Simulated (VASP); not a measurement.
# ZnIn31O47 (a cell with a defect) in VASP: single point with r2SCAN

Aim: the single point of ZnIn31O47 (a cell with a defect) with r2SCAN.

Program: VASP 6.6.1. These are calculated values, not measurements. Logs are shortened: lines on timing, memory, paths and dates and some standing lists are left out, and cuts for length are marked.

**1. The cell of the first run**

The cell holds a defect, 79 atoms: a = 10.289 Å, b = 10.289 Å, c = 10.289 Å, α = 90.00°, β = 90.00°, γ = 90.00°.

**2. Single point, r2SCAN**

The input, POSCAR:

```
ZnIn31O47
1.0
   10.2885650300      0.0000000000      0.0000000000
    0.0000000000     10.2885650300      0.0000000000
    0.0000000000      0.0000000000     10.2885650300
In Zn O
31 1 47
Direct
   -0.0024960600      0.7444704300      0.5439734100
    0.5033707100      0.2522876800      0.0290322800
   -0.0104514400      0.2492421700      0.4693270300
    0.5026053900      0.7501500100      0.9618501100
    0.2657783300      0.7510715300      0.2378777600
    0.7476621000      0.2507181200      0.7496025600
    0.2493151100      0.2545586000      0.7465342500
    0.7514147400      0.7480119100      0.2506266100
    0.0253503800      0.4946808200      0.2402443900
    0.5342419900      0.0013804300      0.7468323200
    0.4709935900     -0.0001344100      0.2485109000
    0.9656283700      0.5021328700      0.7506933000
   -0.0001265200      0.7529213600      0.0337042300
    0.4979411600      0.2524303700      0.5331831300
   -0.0006751800      0.2499752500      0.9632825900
    0.4982495800      0.7486629200      0.4656805100
    0.2500342500      0.0380162400      0.4976420000
    0.7475717800      0.5343284900     -0.0020441800
    0.0342280700      0.0019815600      0.7475694700
    0.5334761000      0.5008049500      0.2501122400
    0.2504974800      0.7529069800      0.7479968500
    0.7476862500      0.2457059000      0.2480421700
    0.2570630400      0.2421610900      0.2356432200
    0.7480479200      0.7496071000      0.7507265700
    0.4627738900      0.5011129200      0.7465716500
    0.9696383700     -0.0001591300      0.2502162800
    0.2509368100      0.4689973600     -0.0009874200
    0.7503635200      0.9621882100      0.5020346200
    0.2521896800      0.9675539700     -0.0062783000
    0.7479458700      0.4647657200      0.4998828900
    0.7524684700      0.0331308100     -0.0019713300
    0.2628888600      0.5380187000      0.5117806600
    0.3890065800      0.1566118900      0.3775437700
    0.8880917900      0.6567773900      0.8845225600
    0.6556502700      0.8836760000      0.8884765400
    0.3437393400      0.6203932300      0.8912086600
    0.8469644600      0.1075079300      0.3888260800
    0.1086509600      0.1588487800      0.6136828000
    0.6105258500      0.6552754600      0.1167251100
    0.3508595800      0.1158511100      0.1022137000
    0.8403469100      0.6154544400      0.6126090400
    0.3878876700      0.6546177800      0.6163774600
    0.8921084600      0.1538484000      0.1159638600
    0.1172570700      0.1313953900      0.3435589400
    0.6155262300      0.6095361000      0.8433322600
    0.3804358300      0.6147958200      0.3430664000
    0.8827625400      0.1107860900      0.8430012700
    0.3834345600      0.8907205500      0.8410804900
    0.8808859100      0.3784443400      0.3416726900
    0.3966025100      0.8497075100      0.1113909200
    0.8861054700      0.3460803700      0.6183268100
    0.1165926300      0.3922987700      0.8477839000
    0.6216192200      0.8882751600      0.3456734700
    0.1236339500      0.8912968900      0.1589100900
    0.6149432900      0.3898016600      0.6540239500
    0.1048360300      0.5085259900      0.4208603800
    0.6109018400      0.1542894600      0.8807357500
    0.1101704800      0.8494074000      0.8837425800
    0.6097625700      0.3439949900      0.3809917300
    0.3442395100      0.8851570700      0.3850441900
    0.8447811100      0.3830541300      0.8895498000
    0.3410727700      0.3836463100      0.6045029800
    0.8476526900      0.8830099100      0.1131842300
    0.1535170200      0.6208383200      0.1166834100
    0.6547240100      0.1175264700      0.6076805900
    0.1130475600      0.6218631100      0.6635188300
    0.6191349400      0.1091260100      0.1520642300
    0.3892329400      0.3477538000      0.8811415100
    0.9061165900      0.8308549500      0.3811585100
    0.1538913600      0.8862202600      0.6053449400
    0.6535923200      0.3825503800      0.1094614200
    0.1555972300      0.1206235900      0.8862332400
    0.6547753000      0.6159386200      0.3891375900
    0.3815414100      0.1117418900      0.6516996300
    0.8813550200      0.6095563500      0.1529128900
    0.3814433100      0.3902032300      0.1545269900
    0.8814656500      0.8891834000      0.6552322700
    0.1129199000      0.3447598600      0.1205358800
    0.6089145900      0.8440977400      0.6163951400
```

The input, INCAR.step1:

```
SYSTEM = ZnIn31O47
PREC     = Accurate       ! precision mode
ENCUT    = 580            ! plane-wave cutoff, eV
ISMEAR   = -1             ! smearing method
SIGMA    = 0.01           ! smearing width, eV
LREAL    = Auto         
LASPH    = .True.         ! aspherical terms in the spheres
NELM     = 120            ! most SCF steps
NBANDS   = 394            ! bands
NELECT   = 696.0        
GGA      = PE             ! functional
ALGO     = Normal         ! electronic algorithm
EDIFF    = 1E-5           ! SCF threshold, eV
LWAVE    = .True.         ! write WAVECAR
LCHARG   = .False.        ! write CHGCAR
GGA_COMPAT= .False.
```

The input, INCAR.step2:

```
SYSTEM = ZnIn31O47
PREC     = Accurate       ! precision mode
ENCUT    = 580            ! plane-wave cutoff, eV
EDIFF    = 1E-6           ! SCF threshold, eV
ISMEAR   = -1             ! smearing method
SIGMA    = 0.01           ! smearing width, eV
LREAL    = Auto         
LASPH    = .True.         ! aspherical terms in the spheres
NELM     = 120            ! most SCF steps
ALGO     = Normal         ! electronic algorithm
ISIF     = 2              ! what is computed and relaxed
LWAVE    = .False.        ! write WAVECAR
LCHARG   = .False.        ! write CHGCAR
METAGGA  = R2SCAN         ! meta-GGA
LMIXTAU  = .True.       
NBANDS   = 394            ! bands
NELECT   = 696.0        
ISTART   = 1            
GGA_COMPAT= .False.
```

The input, KPOINTS:

```
Automatic mesh
0
Gamma
  1 1 1
  0 0 0
```

Potentials or basis: VASP PAW PBE potentials, release 64 (In_d, Zn, O).

Started as:

```sh
$ cat potpaw_PBE.64/In_d/POTCAR potpaw_PBE.64/Zn/POTCAR potpaw_PBE.64/O/POTCAR > POTCAR
$ cp INCAR.step1 INCAR
$ mpirun -np 1 vasp_gam > vasp.out
$ cp INCAR.step2 INCAR
$ mpirun -np 1 vasp_gam > vasp.out
```

OUTCAR:

```text
SYSTEM = ZnIn31O47
   PREC = Accurate
   ENCUT = 580
   EDIFF = 1E-6
   ISMEAR = -1
   LREAL = Auto
   LASPH = .True.
   NELM = 120
   ISIF = 2
   METAGGA = R2SCAN
   NELECT = 696.0
   ISTART = 1

 ion  position               nearest neighbor table
   1  0.998  0.744  0.544-  69 2.12  66 2.13  41 2.21  77 2.23  70 2.26  56 2.95  12 3.29  24 3.33
                            21 3.35  19 3.40  28 3.42  32 3.48  30 3.88   8 3.94  17 4.01  26 4.01
   2  0.503  0.252  0.029-  57 2.14  68 2.16  71 2.21  40 2.24  67 2.28  76 2.29  23 3.31  22 3.38
                            31 3.43  20 3.44  27 3.44  11 3.46   6 3.82  18 3.85  25 3.90  10 3.90
   3  0.990  0.249  0.469-  51 2.12  38 2.14  49 2.18  44 2.21  37 2.23  56 2.96  30 3.35  22 3.37
                            26 3.42  17 3.46   9 3.47  23 3.66   6 3.81  19 3.86  28 3.86  12 3.90
   4  0.503  0.750  0.962-  50 2.15  39 2.17  45 2.22  35 2.22  36 2.23  48 2.27  24 3.33  18 3.38
                            21 3.40  25 3.41  10 3.42  29 3.43   5 3.74  27 3.90  31 3.90   8 3.92
   5  0.266  0.751  0.238-  46 2.13  50 2.13  64 2.16  60 2.20  54 2.21  11 3.32  16 3.35  29 3.36
                            13 3.45   9 3.62   4 3.74  20 3.77  27 3.81  26 3.98  17 3.99
   6  0.748  0.251  0.750-  57 2.19  51 2.19  55 2.21  65 2.22  61 2.22  47 2.22  10 3.38  30 3.38
                            15 3.40  31 3.40  14 3.40  12 3.42   3 3.81   2 3.82  18 3.88  25 3.90
   7  0.249  0.255  0.747-  62 2.19  72 2.21  68 2.22  38 2.22  52 2.23  74 2.23  25 3.36  14 3.37
                            17 3.39  15 3.40  27 3.41  19 3.41  12 3.87  29 3.90   3 3.91   2 3.91
   8  0.751  0.748  0.251-  53 2.20  75 2.20  73 2.21  63 2.22  39 2.22  69 2.25  20 3.39  13 3.39
                            28 3.40  18 3.40  16 3.42  26 3.43   9 3.84  11 3.88  30 3.88  31 3.92
   9  0.025  0.495  0.240-  56 2.04  75 2.10  78 2.17  49 2.17  64 2.24  27 3.41  13 3.41   3 3.47
                            23 3.53   5 3.62  15 3.81  18 3.81  22 3.84   8 3.84  30 3.92
  10  0.534  0.001  0.747-  48 2.15  74 2.17  57 2.23  79 2.24  65 2.24  35 2.27   6 3.38  28 3.38
                            24 3.40  14 3.41   4 3.42  31 3.44  29 3.87  21 3.88   2 3.90  16 3.91
  11  0.471  1.000  0.249-  67 2.14  53 2.17  50 2.23  60 2.25  33 2.25  40 2.28   5 3.32  23 3.33
                            16 3.43  17 3.45   2 3.46  29 3.47  22 3.81   8 3.88  31 3.89  28 3.90
  12  0.966  0.502  0.751-  66 2.15  52 2.17  41 2.24  34 2.25  61 2.26  51 2.26   1 3.29  24 3.39
                            18 3.41  15 3.41   6 3.42  30 3.44   7 3.87   3 3.90  21 3.90  27 3.91
  13  1.000  0.753  0.034-  58 2.16  34 2.16  63 2.22  64 2.25  75 2.27  54 2.30  26 3.39   8 3.39
                             9 3.41  29 3.43   5 3.45  18 3.45  31 3.86  24 3.90  12 3.91  21 3.91
  14  0.498  0.252  0.533-  59 2.16  33 2.19  62 2.23  55 2.23  74 2.24  65 2.26   7 3.37  25 3.39
                            17 3.39  30 3.39   6 3.40  10 3.41  20 3.89  22 3.90  11 3.93  23 3.94
  15  0.999  0.250  0.963-  43 2.16  78 2.22  61 2.23  72 2.23  52 2.24  47 2.24   6 3.40  31 3.40
                            19 3.40   7 3.40  12 3.41  27 3.45   9 3.81  23 3.86  22 3.91  29 3.91
  16  0.498  0.749  0.466-  42 2.15  79 2.16  46 2.23  73 2.25  60 2.27  53 2.28  32 3.28   5 3.35
                            20 3.40   8 3.42  28 3.42  11 3.43  21 3.86  25 3.87  24 3.90  30 3.91
  17  0.250  0.038  0.498-  70 2.16  60 2.18  74 2.22  33 2.25  38 2.26  44 2.30  14 3.39   7 3.39
                            19 3.42  23 3.42  11 3.45   3 3.46  26 3.87  21 3.90  10 3.91  16 3.94
  18  0.748  0.534  0.998-  61 2.16  71 2.17  45 2.23  39 2.24  75 2.24  34 2.24  24 3.37   4 3.38
[... 74 lines left out ...]
  78  0.113  0.345  0.121-   9 2.17  23 2.17  15 2.22  27 2.28
  79  0.609  0.844  0.616-  16 2.16  24 2.21  28 2.23  10 2.24

  LATTYP: Found a simple cubic cell.
 ALAT       =    10.2885650300

  Lattice vectors:

 A1 = (  10.2885650300,   0.0000000000,   0.0000000000)
 A2 = (   0.0000000000,  10.2885650300,   0.0000000000)
 A3 = (   0.0000000000,   0.0000000000,  10.2885650300)

Analysis of symmetry for initial positions (statically):
[... 254 lines left out ...]
   NELM   =    120;   NELMIN=  2; NELMDL=  0     # of ELM steps
   EDIFF  = 0.1E-05   stopping-criterion for ELM
   LREAL  =      T    real-space projection
   EDIFFG = 0.1E-04   stopping-criterion for IOM
   NSW    =      0    number of steps for IOM
   IBRION =     -1    ionic relax: 0-MD 1-quasi-New 2-CG
   NFREE  =      0    steps in history (QN), initial steepest desc. (CG)
   ISIF   =      2    stress and relaxation
   ISYM   =      2    0-nonsym 1-usesym 2-fastsym
   POTIM  = 0.5000    time-step for ionic-motion
   TEBEG  =    0.0;   TEEND  =   0.0 temperature during run
   PSTRESS=    0.0 pullay stress
   NELECT =     696.0000    total number of electrons
   NUPDOWN=      -1.0000    fix difference up-down
   EMIN   =  10.00;   EMAX   =-10.00  energy-range for DOS
   EFERMI =   0.00;   METHOD = LEGACY
   ISMEAR =    -1;   SIGMA  =   0.01  broadening in eV -4-tet -1-fermi 0-gaus
   EFERMI_NEDOS =   21; number of points for ismear=-14 and -15
   IALGO  =     38    algorithm
   IMIX   =      4    mixing-type and parameters
     AMIX     =   0.40;   BMIX     =  1.00
     AMIX_MAG =   1.60;   BMIX_MAG =  1.00
  volume/ion in A,a.u.               =      13.79        93.03
  Fermi-wavevector in a.u.,A,eV,Ry     =   1.410121  2.664743 27.054393  1.988442
  Thomas-Fermi vector in A             =   2.532107
   LORBIT       =      0    0 simple, 1 ext, 2 COOP (PROOUT), +10 PAW based schemes
   METAGGA = R2SCAN    functional components
   LHFCALC =     F    Hartree Fock is set to
   AEXX    =    0.0000 exact exchange contribution
   IVDW    =     0    specifies the selected vdW correction
   LEPSILON=     F    determine dielectric tensor
   LRPA    =     F    only Hartree local field effects (RPA)
 non-spin polarized calculation
  energy-cutoff  :      580.00
  volume of cell :     1089.09
 maximum number of plane-waves:     17253
 NGX is ok and might be reduce to    84
   NGX = 41   NGY = 41   NGZ = 41

 number of electron     696.0000047 magnetization

 Free energy of the ion-electron system (eV)
  ---------------------------------------------------
  ext. energy  EPLUGINS =         0.00000000
  ---------------------------------------------------
  free energy    TOTEN  =     -1137.24291609 eV

  energy without entropy =    -1137.24291609  energy(sigma->0) =    -1137.24291609

 E-fermi :   5.0038     XC(G=0): -11.3477

 val. band max:        4.7501813117   @ k =   0.0000   0.0000   0.0000
 cond. band min:       5.6704336974   @ k =   0.0000   0.0000   0.0000
 fundamental gap:      0.9202523857
 Fermi energy:         5.0037892054

 k-point     1 :       0.0000    0.0000    0.0000
  band No.  band energies     occupation
      1     -14.0930      2.00000
      2     -13.7902      2.00000
      3     -13.7643      2.00000
      4     -13.7404      2.00000
      5     -13.6961      2.00000
      6     -13.6551      2.00000
[... 352 lines left out ...]
    359      10.0092      0.00000
    360      10.0706      0.00000
 [bands above 360 left out]

------------------------ aborting loop because EDIFF is reached ----------------------------------------

  FORCE on cell =-STRESS in cart. coord.  units (eV):
  Direction    XX          YY          ZZ          XY          YZ          ZX
  --------------------------------------------------------------------------------------
  -------------------------------------------------------------------------------------
  Total      -45.5226658    -47.6034388    -46.0165642      2.8911573      1.6010082     -3.7960097
  in kB      -66.9690052    -70.0300583    -67.6955858      4.2532204      2.3552647     -5.5843609
  external PRESSURE =     -68.2315498 kB  Pullay stress =       0.0000000 kB

 VOLUME and BASIS-vectors are now :
 -----------------------------------------------------------------------------
  energy-cutoff  :      580.00
  volume of cell :     1089.09
      direct lattice vectors                 reciprocal lattice vectors
    10.288565030  0.000000000  0.000000000     0.097195284  0.000000000  0.000000000
     0.000000000 10.288565030  0.000000000     0.000000000  0.097195284  0.000000000
     0.000000000  0.000000000 10.288565030     0.000000000  0.000000000  0.097195284

 POSITION                                       TOTAL-FORCE (eV/Angst)
 -----------------------------------------------------------------------------------
     10.26288      7.65953      5.59671        -0.032721     -0.034091      0.143047
      5.17896      2.59568      0.29870        -0.000727     -0.004789     -0.003740
     10.18103      2.56434      4.82870        -0.089220     -0.003743      0.043932
      5.17109      7.71797      9.89606        -0.002583      0.007718      0.002243
      2.73448      7.72745      2.44742         0.087892      0.022970     -0.052113
      7.69237      2.57953      7.71233         0.008182      0.009173     -0.004846
[... 71 lines left out ...]
      1.16178      3.54708      1.24014         0.041382      0.025227      0.011010
      6.26486      8.68455      6.34182         0.053401      0.035347     -0.011211
 -----------------------------------------------------------------------------------
    total drift:                                0.009865     -0.015997      0.017975

  FREE ENERGIE OF THE ION-ELECTRON SYSTEM (eV)
  ---------------------------------------------------
  free  energy   TOTEN  =     -1137.2429160876 eV

  energy  without entropy=    -1137.2429160876  energy(sigma->0) =    -1137.24291609
```

Wall time 2.1 h (1 thread of Intel Xeon 8259CL, shared host); peak memory 1.4 GiB.

Results:

| Item | Value |
| --- | --- |
| Free energy | -1137.2429 eV |
| Largest force | 0.170 eV/Å |

Forces in eV/Å, atoms in the order of the input:
```
In  -0.033 -0.034  0.143
In  -0.001 -0.005 -0.004
In  -0.089 -0.004  0.044
In  -0.003  0.008  0.002
In   0.088  0.023 -0.052
In   0.008  0.009 -0.005
In  -0.005  0.010 -0.002
In  -0.016 -0.014 -0.021
In  -0.058 -0.018  0.037
In  -0.003 -0.006  0.008
In   0.009 -0.003 -0.030
In   0.019  0.014 -0.043
In  -0.031 -0.010 -0.025
In   0.006  0.019  0.004
In  -0.010  0.002 -0.010
In  -0.017 -0.035  0.030
In   0.026 -0.015  0.038
In   0.001  0.004 -0.004
In  -0.004 -0.009  0.009
In  -0.003 -0.006  0.017
In  -0.004 -0.057 -0.027
In   0.013  0.025  0.006
In   0.050 -0.052 -0.090
In  -0.002 -0.024 -0.012
In   0.000  0.023 -0.025
In  -0.044  0.013 -0.024
In   0.013 -0.016 -0.022
In  -0.023  0.024  0.012
In   0.032 -0.002 -0.014
In   0.013  0.005  0.017
In  -0.007  0.005 -0.009
Zn   0.048 -0.017  0.096
O   -0.050 -0.032 -0.001
O   -0.036 -0.016  0.022
O   -0.014  0.003 -0.031
O    0.020 -0.028 -0.005
O    0.028 -0.043 -0.029
O    0.025 -0.022 -0.020
O    0.034 -0.027 -0.017
O    0.000  0.003  0.046
O    0.017  0.003  0.038
O    0.004  0.006  0.010
O   -0.026 -0.023 -0.018
O    0.008  0.048  0.003
O   -0.012  0.044  0.037
O    0.063  0.112 -0.061
O    0.020  0.027  0.023
O    0.004 -0.028  0.017
O   -0.008 -0.087  0.003
O   -0.046  0.006 -0.003
O   -0.049 -0.005 -0.018
O   -0.011 -0.040  0.039
O   -0.008 -0.030  0.021
O   -0.015 -0.025 -0.014
O   -0.019 -0.039 -0.021
O    0.022  0.023 -0.168
O    0.031 -0.008  0.010
O    0.036  0.031  0.026
O    0.027  0.017  0.020
O    0.025  0.026 -0.056
O    0.025  0.014 -0.023
O    0.049 -0.031  0.064
O    0.034  0.005  0.031
O   -0.012  0.002  0.037
O   -0.027 -0.014  0.042
O   -0.078  0.117  0.046
O   -0.003  0.036  0.000
O   -0.028  0.022  0.013
O   -0.031  0.014  0.031
O   -0.026  0.041  0.030
O   -0.034  0.014  0.015
O   -0.025 -0.013 -0.028
O   -0.014 -0.012 -0.044
O    0.009  0.038 -0.033
O    0.019  0.023 -0.012
O    0.003 -0.051 -0.028
O    0.004 -0.022 -0.039
O    0.041  0.025  0.011
O    0.053  0.035 -0.011
```

Levels at points of the mesh, in eV from the Fermi level:
```csv
k point,band 345,band 346,band 347,band 348,band 349,band 350,band 351,band 352
"(0.00, 0.00, 0.00)",-0.64,-0.55,-0.50,-0.25,0.67,3.27,3.43,3.57
```

Caveat: the k points lie up to 0.61 Å⁻¹ apart; the cell carries a net charge on a neutralising background, which shifts energy and pressure; the cell is charged against a uniform background, so pressure and absolute levels hang on convention; the PAW data sets were made with another functional, which shifts forces and pressure a little; spin-orbit coupling is left out, which moves the levels of the heavy elements.
